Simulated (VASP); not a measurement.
A run of VASP 6.6.1 is set up as follows.

File INCAR:

```
PREC = Accurate ; ENCUT = 520
EDIFF = 1E-6 ; ISMEAR = 0
SIGMA = 0.1 ; LREAL = F
LASPH = T ; NELM = 100
ALGO = Normal ; ISIF = 2
LWAVE = F ; LCHARG = F
GGA = PE ; NBANDS = 14
```

Contents of KPOINTS:

```
regular mesh
0
Gamma
  18 18 10
```

The input POSCAR:

```
Re
1.0
    2.7748470829      0.0000000000      0.0000000000
   -1.3874235414      2.4030880654      0.0000000000
    0.0000000000      0.0000000000      4.4841084307
Re
2
Direct
    0.3333333333      0.6666666667      0.2500000000
    0.6666666667      0.3333333333      0.7500000000
```

Potentials or basis: VASP PAW PBE potentials, release 64 (Re).

Command:

```sh
$ cat potpaw_PBE.64/Re/POTCAR > POTCAR
$ mpirun -np 1 vasp_std > vasp.out
```

Task: Estimate the band gap on the k mesh.

Result: Zero (bands 7 and 8 overlap by 3.08 eV).

Task: Predict the pressure.

Result: -0.5 GPa.

Stress tensor (GPa, compression positive):
```
-0.49  0.00  0.00
 0.00 -0.49  0.00
 0.00  0.00 -0.65
```

Caveat: spin-orbit coupling is left out, which moves the levels of the heavy elements.

Time and hardware: the PBE single point behind this (2 atoms in its input) needed 32 s of wall time on one MPI rank of Intel Xeon 6975P-C (Granite Rapids). The host was shared with other jobs.
